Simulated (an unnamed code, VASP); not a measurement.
## One calculation of CuH4, two programs

Contents of INCAR:

```
PREC = Accurate ; ENCUT = 600
EDIFF = 1E-7 ; ISMEAR = 0
SIGMA = 0.1 ; LREAL = False
LASPH = True ; NELM = 60
ALGO = Normal ; ISIF = 3
LWAVE = False ; LCHARG = False
GGA = PE ; IBRION = 2
NSW = 90 ; EDIFFG = -0.04
```

Contents of KPOINTS:

```
regular mesh
0
Gamma
  4 4 6
```

POSCAR

```
CuH4
1.0
    3.4811870700     -3.4811870700      0.0000000000
    3.4811870700      3.4811870700      0.0000000000
    0.0000000000      0.0000000000      3.2000422800
Cu H
1 4
Direct
    0.0000000000      0.0000000000      0.0000000000
    0.6950000000      0.3050000000      0.0000000000
    0.3050000000      0.6950000000      0.0000000000
    0.8050000000      0.8050000000      0.5000000000
    0.1950000000      0.1950000000      0.5000000000
```

Input for the unnamed code:

```yaml
crystal:
  lattice:
    - [3.48118707, -3.48118707, 0.0]
    - [3.48118707, 3.48118707, 0.0]
    - [0.0, 0.0, 3.20004228]
  atoms:
    - { symbol: Cu, position: [0.0, 0.0, 0.0] }
    - { symbol: H, position: [0.695, 0.305, 0.0] }
    - { symbol: H, position: [0.305, 0.695, 0.0] }
    - { symbol: H, position: [0.805, 0.805, 0.5] }
    - { symbol: H, position: [0.195, 0.195, 0.5] }
basis:
  ecutwfc: 420
kpoints:
  mp_grid: { grid: [4, 4, 6] }
hamiltonian:
  xc: pbe
scf:
  occupations: { method: gaussian, width: 0.1 }
  lower_state_search: "off"
output:
  forces: true
  stress: true
  eigenvalues: true
relax:
  adjacent_minimum: "off"
  f_tol: 0.04
  max_steps: 70
  cell: { stress_tol: 0.4 }
```

Change from the starting cell: ordered vacancies on the cation sites of rutile (Cmmm, No. 65).

Alike in both runs: task relaxation of cell and atoms; functional PBE; k mesh 4 × 4 × 6; occupations gaussian, width 0.1 eV; no spin polarisation.

|  | VASP | unnamed code |
| --- | --- | --- |
| version | VASP 6.6.1 | unnamed code |
| potentials or method | VASP PAW PBE potentials, release 64 (Cu, H), cutoff 600 eV | scalar-relativistic, plane waves, PAW |
| valence electrons in the cell | 15 | 23 |

```tsv
	VASP	unnamed code	unnamed code less VASP
gap on the k mesh at the Fermi level, each at its own relaxed structure (eV)	none	none	-
relaxed volume (Å³/atom)	11.79	9.11	-2.679
relaxed cell length with the largest relative difference (Å)	5.118	4.354	-0.7646
```

A gap of «none» marks a metal or a gap that the smearing closes. One of these differences is far larger than is usual between the two programs; its cause wasn't traced. VASP's potentials hold 15 valence electrons a cell and the unnamed code's 23, so a difference there can come from the potentials and not from the codes.

Noted on VASP's run: the volume moved by over 15 %.

How long it took:

- unnamed code: 15 s of wall time on 1 thread of an Intel Xeon 6975P-C (Granite Rapids), started by `dft run input.yaml --threads 1 --pin off --max-ram 2048MiB --backend cpu --events-out ev --progress --plain --runs-dir out`.

Each time is that of a single run on a shared host, so it is rough. The unnamed code's time covers its whole relaxation, of 12 steps. The unnamed code was a development build. These times show the scale of the cost.
